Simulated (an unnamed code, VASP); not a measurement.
**Two plane-wave programs on Ti2O**

File POSCAR:

```
Ti2O
1.0
    2.9193980238      0.0000000000      0.0000000000
   -1.4596990119      2.5282728524      0.0000000000
    0.0000000000      0.0000000000      4.7130000000
Ti O
2 1
Direct
    0.6666666667      0.3333333333      0.2787400000
    0.3333333333      0.6666666667      0.7212600000
    0.0000000000      0.0000000000      0.0000000000
```

File INCAR.step1:

```
PREC = Accurate
ENCUT = 660
ISMEAR = 0
SIGMA = 0.1
LREAL = False
LASPH = True
NELM = 120
NBANDS = 22
GGA = PE
ALGO = Normal
EDIFF = 1E-5
LWAVE = True
LCHARG = False
GGA_COMPAT = False
```

The input INCAR.step2:

```
PREC = Accurate
ENCUT = 660
EDIFF = 1E-6
ISMEAR = 0
SIGMA = 0.1
LREAL = False
LASPH = True
NELM = 120
ALGO = Normal
ISIF = 2
LWAVE = False
LCHARG = False
METAGGA = R2SCAN
LMIXTAU = True
NBANDS = 22
ISTART = 1
GGA_COMPAT = False
```

Contents of KPOINTS:

```
regular mesh
0
Gamma
  24 24 14
```

Input for the unnamed code:

```yaml
crystal:
  lattice:
    - [2.9193980238, 0.0, 0.0]
    - [-1.4596990119, 2.5282728524, 0.0]
    - [0.0, 0.0, 4.713]
  atoms:
    - { symbol: Ti, position: [0.6666666667, 0.3333333333, 0.27874] }
    - { symbol: Ti, position: [0.3333333333, 0.6666666667, 0.72126] }
    - { symbol: O, position: [0.0, 0.0, 0.0] }
basis:
  ecutwfc: 500
kpoints:
  mp_grid: { grid: [24, 24, 14] }
hamiltonian:
  xc: r2scan
scf:
  occupations: { method: gaussian, width: 0.1 }
output:
  forces: true
  stress: true
  eigenvalues: true
```

Alike in both runs: task single point; functional r2SCAN; k mesh 24 × 24 × 14; occupations gaussian, width 0.1 eV; no spin polarisation.

|  | VASP | unnamed code |
| --- | --- | --- |
| version | VASP 6.6.1 | unnamed code |
| potentials or method | VASP PAW PBE potentials, release 64 (Ti_sv, O) | scalar-relativistic, plane waves, PAW |
| plane-wave cutoff (eV) | 660 | 500 |
| valence electrons in the cell | 30 | 30 |

```tsv
	VASP	unnamed code	unnamed code less VASP
gap on the k mesh at the Fermi level (eV)	none	none	-
pressure (GPa)	10.0	9.0	-0.96
traceless stress, the component that is largest in VASP (GPa)	5.21	5.17	-0.048
rms of the force components (eV/Å)	0.473	0.492	+0.0198
```

VASP's potentials were made for PBE, not for r2SCAN. Atom by atom the forces differ by 0.020 eV/Å (rms over components). A gap of «none» marks a metal or a gap that the smearing closes.

Cost of the runs:

|  | unnamed code | VASP |
| --- | --- | --- |
| wall time | 128 s | not given |
| run on | 1 thread | 1 core |
| processor | Intel Xeon at 2.5 GHz (Skylake/Cascade Lake) | virtual AMD Turin |
| launch command | `dft run input.yaml --threads 1 --pin off --max-ram 2560MiB --backend cpu --events-out ev --progress --plain --runs-dir out` | `mpirun -np 1 vasp_std > vasp.out` |

Each run was timed once on a shared host, so it is rough. A time includes anything else that the run computed. The unnamed code was a development build. These times show the scale of the cost.
